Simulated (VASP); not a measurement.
Write the native input for VASP 6.6.1 that does the following.

```
Task                   : relaxation of cell and atoms
Functional             : PBE
Potentials or basis    : VASP PAW PBE potentials, release 64 (Ge_d, W_sv)
Cutoff                 : 600 eV
k mesh                 : 8 × 8 × 8
Occupations            : gaussian, width 0.1 eV
Spin                   : no spin polarisation
Dipole correction      : no
Further INCAR settings : ALGO = Normal; EDIFF = 1e-07; IBRION = 2; EDIFFG = -0.01; NSW = 100; ISIF = 3
```

The structure of Ge3W2 lies in POSCAR:

```
Ge3W2
1.0
    4.7249259634      0.0000000000      0.0000000000
    0.0000000000      4.7249259634      0.0000000000
    0.0000000000      0.0000000000      5.3268240617
Ge W
3 2
Direct
    0.0000000000      0.0000000000      0.7635035993
    0.0000000000      0.0000000000      0.2364964007
    0.5000000000      0.5000000000      0.5000000000
    0.0000000000      0.5000000000      0.5000000000
    0.5000000000      0.0000000000      0.5000000000
```

The cell was generated, and may not be a known phase.

The input as run:

INCAR

```
SYSTEM = Ge3W2
  ALGO = Normal
  EDIFF = 1E-7
  EDIFFG = -0.01
  ENCUT = 600
  GGA = PE
  IBRION = 2
  ISIF = 3
  ISMEAR = 0
  LASPH = .TRUE.
  LCHARG = .FALSE.
  LREAL = .FALSE.
  LWAVE = .FALSE.
  NELM = 80
  NSW = 100
  PREC = Accurate
  SIGMA = 0.1
```

KPOINTS

```
k-points
0
G
  8 8 8
  0 0 0
```

Potentials or basis: VASP PAW PBE potentials, release 64 (Ge_d, W_sv).

Launch:

```console
$ cat potpaw_PBE.64/Ge_d/POTCAR potpaw_PBE.64/W_sv/POTCAR > POTCAR
$ mpirun -np 1 vasp_std > vasp.out
```

It gave:

- Relaxed volume: 23.88 Å³/atom
- Relaxed cell: a = 4.728 Å, b = 4.728 Å, c = 5.341 Å, α = 90.00°, β = 90.00°, γ = 90.00°
- Space group after relaxing (to 0.1 Å): P4/mmm (No. 123)
- Energy gained by relaxing: 0.1 meV/atom
- Ionic steps: 4
- Pressure after relaxing: 0.0 GPa
- Band gap on the k mesh: zero (bands 35 and 36 overlap by 0.83 eV)

Caveat: spin-orbit coupling is left out, which moves the levels of the heavy elements.

It took 13 min on 1 thread of Intel(R) Xeon(R) 6975P-C (Granite Rapids), on a shared host, peak memory 0.54 GiB.
